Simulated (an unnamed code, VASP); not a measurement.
One calculation of O, two programs

```
CELL_PARAMETERS angstrom
0.00000 1.66042 4.09500
1.64970 0.00000 4.09500
1.64970 1.66042 0.00000
ATOMIC_POSITIONS crystal
O 0.08085 0.08085 0.91915
O 0.91915 0.91915 0.08085
```

Change from the starting cell: volume 11.217 Å^3 an atom, stretch along c over the lengths across it, relative to the relaxed cell 1.0837.

Alike in both runs: task single point; functional LDA; k mesh 22 × 22 × 22; occupations gaussian, width 0.15 eV; no spin polarisation.

|  | VASP | unnamed code |
| --- | --- | --- |
| version | VASP 6.6.1 | unnamed code |
| potentials or method | VASP PAW LDA potentials, release 64 (O) | scalar-relativistic, plane waves, PAW |
| plane-wave cutoff (eV) | 520 | 520 |
| valence electrons in the cell | 12 | 12 |

```csv
,VASP,unnamed code,unnamed code less VASP
gap on the k mesh at the Fermi level (eV),none,none,-
pressure (GPa),-20.4,-22.6,-2.13
"traceless stress, the component that is largest in VASP (GPa)",-34.26,-38.88,-4.618
rms of the force components (eV/Å),3.222,3.658,+0.4360
```

LDA's correlation is that of Perdew and Zunger in VASP and of Perdew and Wang (1992) in the unnamed code. Atom by atom the forces differ by 0.436 eV/Å (rms over components). A gap of «none» marks a metal or a gap that the smearing closes.

Noted on VASP's run: spin is off for a triplet molecule.

Cost of the runs:

|  | VASP | unnamed code |
| --- | --- | --- |
| wall time | not given | 18 s |
| run on | 1 core | 1 thread |
| processor | Intel Xeon Platinum 8488C (Sapphire Rapids) | AMD EPYC 7R43 (Zen 3) |
| launch command | `mpirun -np 1 vasp_std > vasp.out` | `dft run input.yaml --threads 1 --pin off --max-ram 2048MiB --backend cpu --events-out ev --progress --plain --runs-dir out` |

Each run was timed once on a shared host, so it is rough. A time includes anything else that the run computed. The unnamed code was a development build.
